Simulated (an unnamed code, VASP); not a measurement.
# MgSe: VASP beside the unnamed code

Contents of INCAR:

```
  ALGO = Normal
  EDIFF = 1E-6
  ENCUT = 600
  GGA = PE
  GGA_COMPAT = False
  ISIF = 2
  ISMEAR = -1
  LASPH = True
  LCHARG = False
  LREAL = False
  LWAVE = False
  NBANDS = 16
  NELM = 120
  PREC = Accurate
  SIGMA = 0.01
```

KPOINTS

```
k-points
0
Gamma
  7 7 4
```

The input POSCAR:

```
MgSe
1.0
    4.3481112297      0.0000000000      0.0000000000
   -2.1740556149      3.7655747834      0.0000000000
    0.0000000000      0.0000000000      6.8167178300
Mg Se
2 2
Direct
    0.6666666667      0.3333333333      0.4983122400
    0.3333333333      0.6666666667      0.9983122400
    0.6666666667      0.3333333333      0.8766877600
    0.3333333333      0.6666666667      0.3766877600
```

Input for the unnamed code:

```yaml
crystal:
  lattice:
    - [4.3481112297, 0.0, 0.0]
    - [-2.1740556149, 3.7655747834, 0.0]
    - [0.0, 0.0, 6.81671783]
  atoms:
    - { symbol: Mg, position: [0.6666666667, 0.3333333333, 0.49831224] }
    - { symbol: Mg, position: [0.3333333333, 0.6666666667, 0.99831224] }
    - { symbol: Se, position: [0.6666666667, 0.3333333333, 0.87668776] }
    - { symbol: Se, position: [0.3333333333, 0.6666666667, 0.37668776] }
kpoints:
  mp_grid: { grid: [7, 7, 4] }
  band_path:
    path:
      - [0.0, 0.0, 0.0]
      - [0.5, 0.0, 0.0]
      - [0.3333333333, 0.3333333333, 0.0]
      - [0.0, 0.0, 0.0]
      - [0.0, 0.0, 0.5]
      - [0.5, 0.0, 0.5]
      - [0.3333333333, 0.3333333333, 0.5]
      - [0.0, 0.0, 0.5]
      - [0.5, 0.0, 0.5]
    npoints: 5
scf:
  occupations: { method: fermi_dirac, width: 0.01 }
hamiltonian:
  xc: pbe
  pseudopotentials: { kind: all_electron, lapw: { basis_error: 0.0005 } }
output:
  forces: true
  stress: true
  eigenvalues: true
```

Change from the starting cell: equal xx and yy strain of +3 %.

Alike in both runs: task single point; functional PBE; k mesh 7 × 7 × 4; occupations fermi-dirac, width 0.01 eV; no spin polarisation.

```csv
,VASP,unnamed code
version,VASP 6.6.1,unnamed code
potentials or method,"VASP PAW PBE potentials, release 64 (Mg, Se), cutoff 600 eV","all-electron LAPW, scalar-relativistic"
```

```csv
,VASP,unnamed code,unnamed code less VASP
gap on the k mesh at the Fermi level (eV),2.36,2.37,+0.004
pressure (GPa),-1.5,-1.4,+0.06
"traceless stress, the component that is largest in VASP (GPa)",1.44,1.43,-0.012
rms of the force components (eV/Å),0.100,0.101,+0.0002
```

Atom by atom the forces differ by 0.000 eV/Å (rms over components). The unnamed code ran all-electron here, and VASP with PAW potentials.

How long it took:

|  | VASP | unnamed code |
| --- | --- | --- |
| wall time | not given | 37 s |
| run on | 1 core | 1 thread |
| processor | Intel Xeon 8259CL | Intel Xeon Platinum 8488C (Sapphire Rapids) |
| launch command | `mpirun -np 1 vasp_std > vasp.out` | `dft run input.yaml --threads 1 --pin off --max-ram 6144MiB --backend cpu --events-out ev --progress --plain --runs-dir out` |

Each run was timed once on a shared host, so it is rough. A time includes anything else that the run computed. The unnamed code was a development build.
